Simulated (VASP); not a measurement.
# Si3N in VASP: a series of runs

Si3N is run at these levels: PBE+D3(BJ); tasks: single point.

All numbers are computed with VASP 6.6.1; they aren't measurements. Logs are shortened: lines on timing, memory, paths and dates and some standing lists are left out, and cuts for length are marked.

### Step 1. The cell of the first run

The cell holds a slab with vacuum, 8 atoms: a = 3.816 Å, b = 3.816 Å, c = 25.791 Å, α = 90.00°, β = 90.00°, γ = 120.00°.

### Step 2. Single point, PBE+D3(BJ)

Input file INCAR:

```
  PREC = Accurate
  ENCUT = 520
  EDIFF = 1E-6
  ISMEAR = 0
  SIGMA = 0.05
  LREAL = F
  LASPH = T
  NELM = 100
  ALGO = Normal
  ISIF = 2
  LWAVE = F
  LCHARG = T
  LDIPOL = T
  IDIPOL = 3
  DIPOL = 0.5 0.5 0.367
  GGA = PE
  IVDW = 12
  LELF = T
  LVHAR = T
  LVACPOTAV = T
  NBANDS = 27
```

Input file KPOINTS:

```
Automatic mesh
0
Gamma
  9 9 1
```

Input file POSCAR:

```
Si3N
1.0
    3.8155170197      0.0000000000      0.0000000000
   -1.9077585099      3.3043346676      0.0000000000
    0.0000000000      0.0000000000     25.7913833664
Si N
6 2
Direct
    0.6666666667      0.3333333333      0.1550905565
    0.3333333333      0.6666666667      0.1859793801
    0.3333333333      0.6666666667      0.2774751471
    0.6666666667      0.3333333333      0.3070263804
    0.6666666667      0.3333333333      0.3997350368
    0.3333333333      0.6666666667      0.4261649408
    0.3333333333      1.1666666667      0.5696237056
    0.3333333333      1.1666666667      0.6122736087
```

Potentials or basis: VASP PAW PBE potentials, release 64 (Si, N).

Launch:

```console
cat potpaw_PBE.64/Si/POTCAR potpaw_PBE.64/N/POTCAR > POTCAR
mpirun -np 1 vasp_std > vasp.out
```

OUTCAR:

```text
PREC = Accurate
   ENCUT = 520
   EDIFF = 1E-6
   ISMEAR = 0
   LREAL = F
   LASPH = T
   NELM = 100
   ISIF = 2
   GGA = PE
   IVDW = 12
 IVDW          = 12

 ion  position               nearest neighbor table
   1  0.667  0.333  0.155-   2 2.34   2 2.34   2 2.34
   2  0.333  0.667  0.186-   1 2.34   1 2.34   1 2.34   3 2.36
   3  0.333  0.667  0.277-   4 2.33   4 2.33   4 2.33   2 2.36
   4  0.667  0.333  0.307-   3 2.33   3 2.33   3 2.33   5 2.39
   5  0.667  0.333  0.400-   6 2.31   6 2.31   6 2.31   4 2.39
   6  0.333  0.667  0.426-   5 2.31   5 2.31   5 2.31
   7  0.333  0.167  0.570-   8 1.10
   8  0.333  0.167  0.612-   7 1.10

  LATTYP: Found a hexagonal cell.
 ALAT       =     3.8155170197
 C/A-ratio  =     6.7596038055

  Lattice vectors:

 A1 = (   3.8155170197,   0.0000000000,   0.0000000000)
 A2 = (  -1.9077585099,   3.3043346676,   0.0000000000)
 A3 = (   0.0000000000,   0.0000000000,  25.7913833664)

Analysis of symmetry for initial positions (statically):
=====================================================================
 Subroutine PRICEL returns:
 Original cell was already a primitive cell.

 Routine SETGRP: Setting up the symmetry group for a
 hexagonal supercell.

 Subroutine GETGRP returns: Found  2 space group operations
 (whereof  2 operations were pure point group operations)
 out of a pool of 24 trial point group operations.

The static configuration has the point symmetry C_1h.

Analysis of symmetry for dynamics (positions and initial velocities):
=====================================================================
 Subroutine PRICEL returns:
 Original cell was already a primitive cell.

 Routine SETGRP: Setting up the symmetry group for a
 hexagonal supercell.

 Subroutine GETGRP returns: Found  2 space group operations
 (whereof  2 operations were pure point group operations)
 out of a pool of 24 trial point group operations.

The dynamic configuration has the point symmetry C_1h.

 Subroutine INISYM returns: Found  2 space group operations
 (whereof  2 operations are pure point group operations),
 and found     1 'primitive' translations

----------------------------------------------------------------------------------------

                                     Primitive cell

  volume of cell :     325.1712

  direct lattice vectors                    reciprocal lattice vectors
     3.815517020  0.000000000  0.000000000     0.262087679  0.151316392  0.000000000
    -1.907758510  3.304334668  0.000000000     0.000000000  0.302632784  0.000000000
     0.000000000  0.000000000 25.791383366     0.000000000  0.000000000  0.038772639

  length of vectors
     3.815517020  3.815517020 25.791383366     0.302632784  0.302632784  0.038772639

  position of ions in fractional coordinates (direct lattice)
     0.666666667  0.333333333  0.155090556
     0.333333333  0.666666667  0.185979380
     0.333333333  0.666666667  0.277475147
     0.666666667  0.333333333  0.307026380
     0.666666667  0.333333333  0.399735037
     0.333333333  0.666666667  0.426164941
     0.333333333  0.166666667  0.569623706
     0.333333333  0.166666667  0.612273609

  ion indices of the primitive-cell ions
   primitive index   ion index
                 1           1
                 2           2
                 3           3
                 4           4
                 5           5
                 6           6
                 7           7
                 8           8

----------------------------------------------------------------------------------------

 KPOINTS: Automatic mesh

Automatic generation of k-mesh.
 Grid dimensions read from file:
 generate k-points for:    9    9    1

 Generating k-lattice:

  Cartesian coordinates                     Fractional coordinates (reciprocal lattice)
     0.029120853  0.016812932  0.000000000     0.111111111  0.000000000  0.000000000
     0.000000000  0.033625865  0.000000000     0.000000000  0.111111111  0.000000000
     0.000000000  0.000000000  0.038772639     0.000000000  0.000000000  1.000000000

  Length of vectors
     0.033625865  0.033625865  0.038772639

  Shift w.r.t. Gamma in fractional coordinates (k-lattice)
     0.000000000  0.000000000  0.000000000

 Subroutine IBZKPT returns following result:
 ===========================================

 Found     25 irreducible k-points:

 Following reciprocal coordinates:
            Coordinates               Weight
  0.000000  0.000000  0.000000      1.000000
  0.111111  0.000000  0.000000      2.000000
  0.000000  0.111111  0.000000      4.000000
  0.222222 -0.000000  0.000000      2.000000
  0.000000  0.222222  0.000000      4.000000
  0.333333  0.000000  0.000000      2.000000
[... 16 lines left out ...]
 -0.222222 -0.444444  0.000000      4.000000
  0.444444  0.333333  0.000000      4.000000
   k-points           NKPTS =     25   k-points in BZ     NKDIM =     25   number of bands    NBANDS=     27
   number of dos      NEDOS =    301   number of ions     NIONS =      8
   total plane-waves  NPLWV = 150528
   dimension x,y,z NGX =    28 NGY =   28 NGZ =  192
   dimension x,y,z NGXF=    56 NGYF=   56 NGZF=  384
   ions per type =               6   2
   NGX,Y,Z   is equivalent  to a cutoff of  12.20, 12.20, 12.38 a.u.
   NGXF,Y,Z  is equivalent  to a cutoff of  24.40, 24.40, 24.75 a.u.
 SYSTEM =  unknown system
   PREC   = accura    normal or accurate (medium, high low for compatibility)
   ISTART =      0    job   : 0-new  1-cont  2-samecut
   ICHARG =      2    charge: 1-file 2-atom 10-const
   ISPIN  =      1    spin polarized calculation?
   LNONCOLLINEAR =      F non collinear calculations
   LSORBIT =      F    spin-orbit coupling
   LASPH  =      T    aspherical Exc in radial PAW
   ENCUT  =  520.0 eV  38.22 Ry    6.18 a.u.   7.09  7.09 47.95*2*pi/ulx,y,z
   NELM   =    100;   NELMIN=  2; NELMDL= -5     # of ELM steps
   EDIFF  = 0.1E-05   stopping-criterion for ELM
   LREAL  =      F    real-space projection
   EDIFFG = 0.1E-04   stopping-criterion for IOM
   NSW    =      0    number of steps for IOM
   IBRION =     -1    ionic relax: 0-MD 1-quasi-New 2-CG
   NFREE  =      0    steps in history (QN), initial steepest desc. (CG)
   ISIF   =      2    stress and relaxation
   ISYM   =      2    0-nonsym 1-usesym 2-fastsym
   POTIM  = 0.5000    time-step for ionic-motion
   TEBEG  =    0.0;   TEEND  =   0.0 temperature during run
   PSTRESS=    0.0 pullay stress
   NELECT =      34.0000    total number of electrons
   NUPDOWN=      -1.0000    fix difference up-down
   EMIN   =  10.00;   EMAX   =-10.00  energy-range for DOS
   EFERMI =   0.00;   METHOD = LEGACY
   ISMEAR =     0;   SIGMA  =   0.05  broadening in eV -4-tet -1-fermi 0-gaus
   EFERMI_NEDOS =   21; number of points for ismear=-14 and -15
   IALGO  =     38    algorithm
   IMIX   =      4    mixing-type and parameters
     AMIX     =   0.40;   BMIX     =  1.00
     AMIX_MAG =   1.60;   BMIX_MAG =  1.00
  volume/ion in A,a.u.               =      40.65       274.30
  Fermi-wavevector in a.u.,A,eV,Ry     =   0.771253  1.457458  8.093179  0.594832
  Thomas-Fermi vector in A             =   1.872632
   LORBIT       =      0    0 simple, 1 ext, 2 COOP (PROOUT), +10 PAW based schemes
   GGA     = PE    functional components
   LHFCALC =     F    Hartree Fock is set to
   AEXX    =    0.0000 exact exchange contribution
   IVDW    =    12    specifies the selected vdW correction
   LEPSILON=     F    determine dielectric tensor
   LRPA    =     F    only Hartree local field effects (RPA)
 non-spin polarized calculation
 Gauss-broadening in eV      SIGMA  =   0.05
  energy-cutoff  :      520.00
  volume of cell :      325.17
 maximum number of plane-waves:      8835
   NGX = 15   NGY = 15   NGZ = 95

 dipolmoment           0.000000      0.000000      0.059710 electrons x Angstroem

 number of electron      33.9999997 magnetization

 dipolmoment           0.000000      0.000000     -0.011232 electrons x Angstroem

 Free energy of the ion-electron system (eV)
  ---------------------------------------------------
  ext. energy  EPLUGINS =         0.00000000
  ---------------------------------------------------
  free energy    TOTEN  =       -46.70612025 eV

  energy without entropy =      -46.70323242  energy(sigma->0) =      -46.70467633

 E-fermi :  -0.2298     XC(G=0):  -4.9737

 val. band max:       -0.2511554960   @ k =   0.0000   0.0000   0.0000
 cond. band min:      -0.1428381437   @ k =  -0.1111   0.3333   0.0000
 fundamental gap:      0.1083173524
 Fermi energy:        -0.2297545618

 k-point     1 :       0.0000    0.0000    0.0000
  band No.  band energies     occupation
      1     -24.4803      2.00000
      2     -12.0824      2.00000
      3     -11.2702      2.00000
      4     -10.3356      2.00000
      5      -9.6115      2.00000
      6      -7.4730      2.00000
[... 19 lines left out ...]
     26       3.1179      0.00000
     27       3.1182      0.00000

 k-point     2 :       0.1111    0.0000    0.0000
  band No.  band energies     occupation
      1     -24.4760      2.00000
      2     -11.9372      2.00000
      3     -11.1249      2.00000
      4     -10.1881      2.00000
      5      -9.5937      2.00000
      6      -7.5486      2.00000
[... 19 lines left out ...]
     26       3.5504      0.00000
     27       3.6382      0.00000

 k-point     3 :       0.0000    0.1111    0.0000
  band No.  band energies     occupation
      1     -24.4760      2.00000
      2     -11.9372      2.00000
      3     -11.1249      2.00000
      4     -10.1880      2.00000
      5      -9.5937      2.00000
      6      -7.5482      2.00000
[... 594 lines left out ...]
      1     -24.4415      2.00000
      2      -9.6577      2.00000
      3      -9.4484      2.00000
      4      -8.9495      2.00000
      5      -7.9513      2.00000
      6      -7.9043      2.00000
[... 19 lines left out ...]
     26       4.2463      0.00000
     27       4.9940      0.00000

 k-point    24 :       0.4444    0.3333    0.0000
  band No.  band energies     occupation
      1     -24.4415      2.00000
      2      -9.6578      2.00000
      3      -9.4486      2.00000
      4      -8.9493      2.00000
      5      -7.9496      2.00000
      6      -7.9060      2.00000
[... 19 lines left out ...]
     26       4.2488      0.00000
     27       4.9941      0.00000

 [... further k-points ...]

------------------------ aborting loop because EDIFF is reached ----------------------------------------

 Edisp (eV)   -1.77292

 E8    (eV) :    -0.7372

  FORCE on cell =-STRESS in cart. coord.  units (eV):
  Direction    XX          YY          ZZ          XY          YZ          ZX
  --------------------------------------------------------------------------------------
  -------------------------------------------------------------------------------------
  Total       0.59656     0.60565     1.85145    -0.00788    -0.00508    -0.00880
  in kB       2.93934     2.98415     9.12242    -0.03880    -0.02503    -0.04336
  external pressure =        5.02 kB  Pullay stress =        0.00 kB

 VOLUME and BASIS-vectors are now :
 -----------------------------------------------------------------------------
  energy-cutoff  :      520.00
  volume of cell :      325.17
      direct lattice vectors                 reciprocal lattice vectors
     3.815517020  0.000000000  0.000000000     0.262087679  0.151316392  0.000000000
    -1.907758510  3.304334668  0.000000000     0.000000000  0.302632784  0.000000000
     0.000000000  0.000000000 25.791383366     0.000000000  0.000000000  0.038772639

 POSITION                                       TOTAL-FORCE (eV/Angst)
 -----------------------------------------------------------------------------------
      1.90776      1.10144      4.00000         0.002544      0.001469      0.497245
     -0.00000      2.20289      4.79667         0.001250      0.000722     -0.592103
     -0.00000      2.20289      7.15647        -0.002036     -0.001176      0.117349
      1.90776      1.10144      7.91864        -0.003326     -0.001920     -0.001049
      1.90776      1.10144     10.30972        -0.002746     -0.001585      0.008509
     -0.00000      2.20289     10.99138         0.005139      0.002967      0.005492
      0.95388      0.55072     14.69138        -0.001197     -0.000691     -2.177079
      0.95388      0.55072     15.79138         0.000373      0.000215      2.141636
 -----------------------------------------------------------------------------------
    total drift:                                0.000046      0.000026      0.000521

  FREE ENERGIE OF THE ION-ELECTRON SYSTEM (eV)
  ---------------------------------------------------
  free  energy   TOTEN  =       -48.4790416138 eV

  energy  without entropy=      -48.4761537840  energy(sigma->0) =      -48.47759770

 vacuum level on the upper side and lower side of the slab         4.363         4.525
```

Wall time 9.5 min (1 thread of Intel Xeon 6975P-C (Granite Rapids), shared host); peak memory 0.47 GiB.

What came out:

| Item | Value |
| --- | --- |
| Free energy | -48.4790 eV |
| Largest force | 2.177 eV/Å |
| Band gap on the k mesh | zero (bands 17 and 18 overlap by 0.08 eV) |
| Dispersion energy per atom | -0.222 eV |

Forces on the atoms (eV/Å):
```
Si   0.003  0.001  0.497
Si   0.001  0.001 -0.592
Si  -0.002 -0.001  0.117
Si  -0.003 -0.002 -0.001
Si  -0.003 -0.002  0.009
Si   0.005  0.003  0.005
N   -0.001 -0.001 -2.177
N    0.000  0.000  2.142
```

Caveat: the standard files for N, O and F lose accuracy on very short bonds.

(Continued in part 2 of 2.)

The gap in the log of VASP goes by the Fermi energy; the results here count the filled bands.